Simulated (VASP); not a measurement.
# H20CO12 in VASP: further runs

The runs below take H20CO12 through single point, with r2SCAN+D3(BJ).

Program: VASP 6.6.1. These are calculated values, not measurements. Logs are shortened: lines on timing, memory, paths and dates and some standing lists are left out, and cuts for length are marked.

### 1 The cell of the first run

The cell holds a disordered packing, 33 atoms: a = 7.153 Å, b = 7.153 Å, c = 7.153 Å, α = 90.00°, β = 90.00°, γ = 90.00°.

### 2 Single point, r2SCAN+D3(BJ)

File POSCAR:

```
H20CO12
1.0
    7.1530900000      0.0000000000      0.0000000000
    0.0000000000      7.1530900000      0.0000000000
    0.0000000000      0.0000000000      7.1530900000
O H C
12 20 1
Direct
    0.6416387883      0.8321718306      0.7434549265
    0.6398633318      0.4194970286      0.3548955766
    0.3272571714      0.6699901721      0.3592293680
    0.3713500040      0.6317968878      0.9353999460
    0.2546312153      0.9735093505      0.5675029952
    0.4539157203      0.3140041576      0.6918408688
    0.7942581458      0.9740685494      0.2111255415
    0.0358027090      0.2706662435      0.2177240885
    0.4801561283      0.1934129167      1.0771289051
    0.8607608740      0.0949379918      0.5654758992
    0.9446267277      0.6539970838      0.9841341294
    0.9950245279      0.5646510809      0.6728700464
    0.7003686519      0.9480238610      0.7136915655
    0.5716550470      0.8149485048      0.6304967504
    0.5620368260      0.5385784325      0.3419641022
    0.5789665725      0.3454870552      0.2609781227
    0.2842547766      0.7948592846      0.4011692849
    0.2486897271      0.5850618404      0.4359234960
    0.4489388502      0.7366886199      0.8913210934
    0.3534835994      0.6469511777      1.0637780316
    0.3228674601      1.0981547835      0.5944703618
    0.1263090497      1.0133802315      0.5508109083
    0.4251589173      0.4243900189      0.7653475631
    0.5459878179      0.3550353763      0.5982309743
    0.8996950968      1.0694958403      0.1948528538
    0.8292220565      0.8494231164      0.1872058090
   -0.0312172781      0.3807305654      0.1812223808
    0.1526333375      0.2705124638      0.1656486917
    0.4866148755      0.2227149386      0.9487787795
    0.5793020918      0.1040948737      1.1074654450
    0.8503737546      0.2309771022      0.5498742501
    0.8181918583      0.0459242090      0.4405089269
    0.9782345811      0.6056822995      0.8299629950
```

File INCAR.step1:

```
ALGO = Normal
EDIFF = 1E-5
ENCUT = 580
GGA = PE
GGA_COMPAT = F
ISMEAR = -1
LASPH = T
LCHARG = F
LREAL = Auto
LWAVE = T
NBANDS = 70
NELM = 120
PREC = Accurate
SIGMA = 0.05
```

File INCAR.step2:

```
ALGO = Normal
EDIFF = 1E-6
ENCUT = 580
GGA_COMPAT = F
ISIF = 2
ISMEAR = -1
ISTART = 1
IVDW = 12
LASPH = T
LCHARG = F
LMIXTAU = T
LREAL = Auto
LWAVE = F
METAGGA = R2SCAN
NBANDS = 70
NELM = 120
PREC = Accurate
SIGMA = 0.05
VDW_A1 = 0.49484001
VDW_A2 = 5.73083694
VDW_S6 = 1.0
VDW_S8 = 0.78981345
```

File KPOINTS:

```
k-points
0
Gamma
  1 1 1
```

Potentials or basis: VASP PAW PBE potentials, release 64 (O, H, C).

Started as:

```bash
$ cat potpaw_PBE.64/O/POTCAR potpaw_PBE.64/H/POTCAR potpaw_PBE.64/C/POTCAR > POTCAR
$ cp INCAR.step1 INCAR
$ mpirun -np 1 vasp_gam > vasp.out
$ cp INCAR.step2 INCAR
$ mpirun -np 1 vasp_gam > vasp.out
```

OUTCAR:

```text
EDIFF = 1E-6
   ENCUT = 580
   ISIF = 2
   ISMEAR = -1
   ISTART = 1
   IVDW = 12
   LASPH = T
   LREAL = Auto
   METAGGA = R2SCAN
   NELM = 120
   PREC = Accurate
 IVDW          = 12

 ion  position               nearest neighbor table
   1  0.642  0.832  0.743-  13 0.95  14 0.96
   2  0.640  0.419  0.355-  16 0.96  15 1.02
   3  0.327  0.670  0.359-  17 0.99  18 0.99
   4  0.371  0.632  0.935-  20 0.93  19 0.99
   5  0.255  0.974  0.568-  22 0.97  21 1.03
   6  0.454  0.314  0.692-  23 0.97  24 0.98
   7  0.794  0.974  0.211-  26 0.94  25 1.02
   8  0.036  0.271  0.218-  28 0.91  27 0.96
   9  0.480  0.193  0.077-  29 0.94  30 0.98
  10  0.861  0.095  0.565-  31 0.98  32 1.01
  11  0.945  0.654  0.984-  33 1.18
  12  0.995  0.565  0.673-  33 1.17
  13  0.700  0.948  0.714-   1 0.95
  14  0.572  0.815  0.630-   1 0.96
  15  0.562  0.539  0.342-   2 1.02
  16  0.579  0.345  0.261-   2 0.96
[... 14 lines left out ...]
  31  0.850  0.231  0.550-  10 0.98
  32  0.818  0.046  0.441-  10 1.01
  33  0.978  0.606  0.830-  12 1.17  11 1.18

  LATTYP: Found a simple cubic cell.
 ALAT       =     7.1530900000

  Lattice vectors:

 A1 = (   7.1530900000,   0.0000000000,   0.0000000000)
 A2 = (   0.0000000000,   7.1530900000,   0.0000000000)
 A3 = (   0.0000000000,   0.0000000000,   7.1530900000)

Analysis of symmetry for initial positions (statically):
=====================================================================
 Subroutine PRICEL returns:
 Original cell was already a primitive cell.

 Routine SETGRP: Setting up the symmetry group for a
 simple cubic supercell.

 Subroutine GETGRP returns: Found  1 space group operations
 (whereof  1 operations were pure point group operations)
 out of a pool of 48 trial point group operations.

The static configuration has the point symmetry C_1 .

Analysis of symmetry for dynamics (positions and initial velocities):
=====================================================================
 Subroutine PRICEL returns:
 Original cell was already a primitive cell.

 Routine SETGRP: Setting up the symmetry group for a
 simple cubic supercell.

 Subroutine GETGRP returns: Found  1 space group operations
 (whereof  1 operations were pure point group operations)
 out of a pool of 48 trial point group operations.

The dynamic configuration has the point symmetry C_1 .

 Subroutine INISYM returns: Found  1 space group operations
[... 136 lines left out ...]
   LREAL  =      T    real-space projection
   EDIFFG = 0.1E-04   stopping-criterion for IOM
   NSW    =      0    number of steps for IOM
   IBRION =     -1    ionic relax: 0-MD 1-quasi-New 2-CG
   NFREE  =      0    steps in history (QN), initial steepest desc. (CG)
   ISIF   =      2    stress and relaxation
   ISYM   =      2    0-nonsym 1-usesym 2-fastsym
   POTIM  = 0.5000    time-step for ionic-motion
   TEBEG  =    0.0;   TEEND  =   0.0 temperature during run
   PSTRESS=    0.0 pullay stress
   NELECT =      96.0000    total number of electrons
   NUPDOWN=      -1.0000    fix difference up-down
   EMIN   =  10.00;   EMAX   =-10.00  energy-range for DOS
   EFERMI =   0.00;   METHOD = LEGACY
   ISMEAR =    -1;   SIGMA  =   0.05  broadening in eV -4-tet -1-fermi 0-gaus
   EFERMI_NEDOS =   21; number of points for ismear=-14 and -15
   IALGO  =     38    algorithm
   IMIX   =      4    mixing-type and parameters
     AMIX     =   0.40;   BMIX     =  1.00
     AMIX_MAG =   1.60;   BMIX_MAG =  1.00
  volume/ion in A,a.u.               =      11.09        74.85
  Fermi-wavevector in a.u.,A,eV,Ry     =   1.047944  1.980328 14.941746  1.098187
  Thomas-Fermi vector in A             =   2.182846
   LORBIT       =      0    0 simple, 1 ext, 2 COOP (PROOUT), +10 PAW based schemes
   METAGGA = R2SCAN    functional components
   LHFCALC =     F    Hartree Fock is set to
   AEXX    =    0.0000 exact exchange contribution
   IVDW    =    12    specifies the selected vdW correction
   LEPSILON=     F    determine dielectric tensor
   LRPA    =     F    only Hartree local field effects (RPA)
 non-spin polarized calculation
  energy-cutoff  :      580.00
  volume of cell :      366.00
 maximum number of plane-waves:      5817
   NGX = 29   NGY = 29   NGZ = 29

 number of electron      95.9999990 magnetization

 Free energy of the ion-electron system (eV)
  ---------------------------------------------------
  ext. energy  EPLUGINS =         0.00000000
  ---------------------------------------------------
  free energy    TOTEN  =      -183.15297110 eV

  energy without entropy =     -183.15297110  energy(sigma->0) =     -183.15297110

 E-fermi :  -2.8854     XC(G=0):  -6.9824

 val. band max:       -4.1924347377   @ k =   0.0000   0.0000   0.0000
 cond. band min:       1.1197869076   @ k =   0.0000   0.0000   0.0000
 fundamental gap:      5.3122216454
 Fermi energy:        -2.8853959347

 k-point     1 :       0.0000    0.0000    0.0000
  band No.  band energies     occupation
      1     -27.5675      2.00000
      2     -26.4616      2.00000
      3     -24.5581      2.00000
      4     -23.9512      2.00000
      5     -23.7675      2.00000
      6     -23.6846      2.00000
[... 52 lines left out ...]
     59       6.1254      0.00000
     60       6.2634      0.00000
 [bands above 60 left out]

------------------------ aborting loop because EDIFF is reached ----------------------------------------

 Edisp (eV)   -0.56041

 E8    (eV) :    -0.0836

  FORCE on cell =-STRESS in cart. coord.  units (eV):
  Direction    XX          YY          ZZ          XY          YZ          ZX
  --------------------------------------------------------------------------------------
  -------------------------------------------------------------------------------------
  Total      -2.45032    -5.66103    -0.62892    -0.94325     0.15017    -1.13797
  in kB     -10.72637   -24.78135    -2.75314    -4.12909     0.65739    -4.98151
  external pressure =      -12.75 kB  Pullay stress =        0.00 kB

 VOLUME and BASIS-vectors are now :
 -----------------------------------------------------------------------------
  energy-cutoff  :      580.00
  volume of cell :      366.00
      direct lattice vectors                 reciprocal lattice vectors
     7.153090000  0.000000000  0.000000000     0.139799723  0.000000000  0.000000000
     0.000000000  7.153090000  0.000000000     0.000000000  0.139799723  0.000000000
     0.000000000  0.000000000  7.153090000     0.000000000  0.000000000  0.139799723

 POSITION                                       TOTAL-FORCE (eV/Angst)
 -----------------------------------------------------------------------------------
      4.58970      5.95260      5.31800        -0.486927     -0.764300      0.218340
      4.57700      3.00070      2.53860        -0.642688      2.253703      0.399846
      2.34090      4.79250      2.56960        -0.917709     -0.556308      0.508143
      2.65630      4.51930      6.69100         0.427586     -0.026351     -2.220932
      1.82140      6.96360      4.05940         1.154916      2.022400      0.219157
      3.24690      2.24610      4.94880         0.345019     -0.059257     -0.199833
[... 25 lines left out ...]
      5.85260      0.32850      3.15100         0.296088      0.222390      0.850777
      6.99740      4.33250      5.93680        -0.833797      0.889926      0.596245
 -----------------------------------------------------------------------------------
    total drift:                                0.001285     -0.001278     -0.006783

  FREE ENERGIE OF THE ION-ELECTRON SYSTEM (eV)
  ---------------------------------------------------
  free  energy   TOTEN  =      -183.7133831921 eV

  energy  without entropy=     -183.7133831921  energy(sigma->0) =     -183.71338319
```

OUTCAR.step1:

```text
EDIFF = 1E-5
   ENCUT = 580
   GGA = PE
   ISMEAR = -1
   LASPH = T
[... 355 lines left out ...]
      1.82140      6.96360      4.05940         1.348837      1.590674      0.211333
      3.24690      2.24610      4.94880         0.144648     -0.512930     -0.132213
[... 25 lines left out ...]
      5.85260      0.32850      3.15100         0.180701      0.071871      0.494984
      6.99740      4.33250      5.93680        -0.730862      0.833360      0.661684
 -----------------------------------------------------------------------------------
    total drift:                                0.001555     -0.001953     -0.007526

  FREE ENERGIE OF THE ION-ELECTRON SYSTEM (eV)
  ---------------------------------------------------
  free  energy   TOTEN  =      -168.8674677633 eV

  energy  without entropy=     -168.8674677632  energy(sigma->0) =     -168.86746776
```

OSZICAR.step1:

```text
N       E                     dE             d eps       ncg     rms          rms(c)
DAV:   1     0.864186900545E+03    0.86419E+03   -0.56548E+04   140   0.139E+03
DAV:   2    -0.979991825537E+02   -0.96219E+03   -0.91368E+03   170   0.328E+02
DAV:   3    -0.184609423489E+03   -0.86610E+02   -0.86060E+02   184   0.106E+02
DAV:   4    -0.186008931910E+03   -0.13995E+01   -0.13967E+01   160   0.151E+01
DAV:   5    -0.186030990832E+03   -0.22059E-01   -0.22033E-01   176   0.181E+00    0.258E+01
DAV:   6    -0.169450553351E+03    0.16580E+02   -0.55501E+01   160   0.280E+01    0.998E+00
DAV:   7    -0.169107160731E+03    0.34339E+00   -0.23151E+00   168   0.533E+00    0.620E+00
DAV:   8    -0.168874388725E+03    0.23277E+00   -0.52376E-01   168   0.321E+00    0.815E-01
DAV:   9    -0.168865134641E+03    0.92541E-02   -0.52303E-02   176   0.104E+00    0.360E-01
DAV:  10    -0.168867946494E+03   -0.28119E-02   -0.18074E-02   160   0.613E-01    0.182E-01
DAV:  11    -0.168867733572E+03    0.21292E-03   -0.26098E-03   168   0.265E-01    0.724E-02
DAV:  12    -0.168867516570E+03    0.21700E-03   -0.64762E-04   152   0.148E-01    0.337E-02
DAV:  13    -0.168867473526E+03    0.43043E-04   -0.13891E-04   176   0.647E-02    0.155E-02
DAV:  14    -0.168867467763E+03    0.57630E-05   -0.26851E-05   152   0.256E-02
   1 F= -.16886747E+03 E0= -.16886747E+03  d E =-.834811E-10
```

Run time: 5.5 min. Hardware: 1 thread of Intel Xeon (Emerald Rapids), shared host; peak memory 0.47 GiB.

What came out:

* Free energy: -183.7134 eV
* Pressure: -1.3 GPa
* Largest force: 3.261 eV/Å
* Band gap on the k mesh: 5.31 eV
* Dispersion energy per atom: -0.017 eV

Forces in eV/Å, atoms in the order of the input:
```
O   -0.487 -0.764  0.218
O   -0.643  2.254  0.400
O   -0.918 -0.556  0.508
O    0.428 -0.026 -2.221
O    1.155  2.022  0.219
O    0.345 -0.059 -0.200
O    0.052  2.482  0.423
O   -2.813 -0.578  1.373
O   -0.026 -0.387  1.922
O   -0.390  0.440 -0.792
O    0.547 -0.696 -0.856
O    0.358 -0.231  0.281
H    0.921  1.136  0.069
H   -0.551 -0.429 -0.356
H    0.973 -1.364  0.496
H   -0.335 -0.823 -0.791
H    0.514 -0.103  0.157
H    0.741  0.577 -0.688
H   -0.160 -0.388  0.181
H   -0.265  0.239  1.992
H   -0.956 -1.898 -0.289
H   -0.433  0.151  0.177
H   -0.218  0.339  0.221
H   -0.349 -0.174 -0.055
H   -0.726 -1.215 -0.124
H    0.719 -0.939 -0.499
H   -0.092  0.376 -0.078
H    2.967  0.055 -1.352
H    0.276  0.154 -1.543
H   -0.216 -0.031 -0.294
H    0.121 -0.674  0.053
H    0.296  0.222  0.851
C   -0.834  0.890  0.596
```

Caveat: the k points lie up to 0.88 Å⁻¹ apart; the PAW data sets were made with another functional, which shifts forces and pressure a little.

(Continued in part 2 of 2.)
